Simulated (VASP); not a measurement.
**Ga16HN16 (a cell with a defect): single point with PBE**

System: Ga16HN16 (a cell with a defect).

```xyz
33
Lattice="6.4372 0.0000 0.0000 -3.2186 5.5748 0.0000 0.0000 0.0000 10.4871" Properties=species:S:1:pos:R:3 pbc="T T T"
Ga    1.6016    0.9216    2.6218
Ga    0.0032    1.8598    5.2710
Ga    1.6271    0.9363    7.8648
Ga    0.0032    1.7812   10.5291
Ga    0.0032    3.7153    2.6828
Ga   -1.6038    4.6430    5.2710
Ga    0.0032    3.7153    7.9406
Ga   -1.6719    4.6823   10.5291
Ga    4.8419    0.9217    2.6218
Ga    3.2217    1.8570    5.2192
Ga    4.8164    0.9364    7.8648
Ga    3.2217    1.8570   10.4518
Ga    3.2217    3.7278    2.6218
Ga    1.6101    4.6431    5.2709
Ga    3.2217    3.6983    7.8647
Ga    1.6782    4.6824   10.5291
N     1.6067    0.9245    4.5857
N     0.0032    1.8861    2.0200
N     1.6548    0.9523    9.7882
N     0.0032    1.8589    7.2244
N     0.0032    3.7153    4.6589
N    -1.5810    4.6299    2.0200
N     0.0032    3.7154    9.8985
N    -1.6046    4.6434    7.2243
N     4.8368    0.9247    4.5857
N     3.2217    1.8570    1.9504
N     4.7888    0.9524    9.7882
N     3.2217    1.8569    7.1429
N     3.2217    3.7219    4.5857
N     1.5873    4.6300    2.0200
N     3.2217    3.6664    9.7882
N     1.6109    4.6436    7.2244
H     0.0031   -0.0013    0.6895
```

```yaml
Program: VASP 6.6.1
Task: single point
Functional: PBE
Potentials_or_basis: VASP PAW PBE potentials, release 64 (Ga_d, N, H)
Cutoff: 520 eV
k_mesh: 1 × 1 × 1
Occupations: fermi-dirac, width 0.01 eV
Spin: no spin polarisation
```

```yaml
Largest_force: 0.026 eV/Å
```

Forces on the atoms (eV/Å):
```
Ga  -0.008 -0.005 -0.005
Ga   0.003  0.004  0.004
Ga   0.001 -0.002  0.004
Ga  -0.001  0.004 -0.001
Ga  -0.001  0.000 -0.008
Ga   0.006 -0.003  0.004
Ga  -0.001  0.001  0.009
Ga   0.002 -0.001 -0.001
Ga   0.010 -0.006 -0.006
Ga   0.001  0.000  0.007
Ga  -0.001  0.000  0.003
Ga  -0.001  0.001 -0.013
Ga   0.000  0.010 -0.005
Ga  -0.002 -0.003  0.004
Ga   0.001  0.000  0.004
Ga  -0.003 -0.001 -0.001
N    0.001  0.000 -0.004
N    0.000  0.019  0.011
N    0.021  0.013 -0.007
N   -0.001 -0.003  0.002
N   -0.001  0.000  0.000
N    0.016 -0.009  0.010
N    0.000  0.000 -0.010
N   -0.003  0.002  0.002
N   -0.002  0.000 -0.004
N   -0.001  0.000 -0.007
N   -0.022  0.012 -0.007
N    0.000  0.000 -0.002
N    0.000 -0.001 -0.004
N   -0.017 -0.010  0.011
N    0.000 -0.024 -0.007
N    0.002  0.001  0.002
H    0.000  0.000  0.015
```

Levels at points of the mesh, in eV from the Fermi level:
```csv
k point,band 141,band 142,band 143,band 144,band 145,band 146,band 147,band 148,band 149,band 150
"(0.00, 0.00, 0.00)",-0.82,-0.49,-0.30,-0.30,-0.29,1.49,3.39,3.44,3.52,3.52
```

Run time: 2.4 min on 1 thread of Intel(R) Xeon(R) Platinum 8375C CPU @ 2.90GHz (Ice Lake), on a shared host, peak memory 0.41 GiB.

Caveat: the k points lie up to 1.13 Å⁻¹ apart, too coarse for converged energies, forces and pressures; the cell carries a net charge on a neutralising background, which shifts energy and pressure; the cell is charged against a uniform background, so pressure and absolute levels hang on convention.
